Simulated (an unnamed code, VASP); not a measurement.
Bi2Te3, level by level in two programs

```
Bi Te
1.0
     2.14823    1.24028    9.95815
    -2.14823    1.24028    9.95815
     0.00000   -2.48057    9.95815
Bi Te
2 3
Cartesian
  0.0000 0.0000 17.9247
  0.0000 0.0000 11.9498
  0.0000 0.0000 23.6157
  0.0000 0.0000 6.2587
  0.0000 0.0000 0.0000
```

Single points on this cell with VASP 6.6.1 and the unnamed code. Each row is one pair of runs. Alike in all rows: spin: off; k mesh: 7 × 7 × 7; smearing: fermi-dirac, width 0.05 eV; VASP's potentials, cutoff: VASP PAW PBE potentials, release 64 (Bi_d, Te), 520 eV.

```csv
level,"unnamed code's potentials, cutoff","gap on the k mesh at the Fermi level (eV), VASP","gap on the k mesh at the Fermi level (eV), the unnamed code","least direct gap on the mesh (eV), VASP","least direct gap on the mesh (eV), the unnamed code","pressure (GPa), VASP","pressure (GPa), the unnamed code"
PBE,"SPMS NC, 680 eV",0.24,0.24,0.24,0.24,5.8,5.9
PBE+D4,"unnamed-code PAW, 420 eV",0.24,?,0.24,?,3.3,?
revPBE+D3(BJ),"unnamed-code PAW, 420 eV",0.27,0.28,0.27,0.28,2.2,2.3
```

Fill in what the unnamed code gave in row 2.

gap on the k mesh at the Fermi level (eV): 0.25; least direct gap on the mesh (eV): 0.25; pressure (GPa): 3.3.

VASP's potentials hold 48 valence electrons a cell and the unnamed code's 78, so a difference there can come from the potentials and not from the codes.

Neither program's run includes spin-orbit coupling. Noted on the unnamed code's runs: odd divisions of the mesh miss points on the zone boundary, where band edges often lie, so the gap on the mesh can be too wide.

Wall times: PBE single point in the unnamed code, 6.3 s on 2 threads. Between them, the runs used 1 to 2 threads of various AMD EPYC, Arm Neoverse and Intel Xeon processors. Each time covers all that its run computed. The hosts were shared, and the unnamed code was a development build.
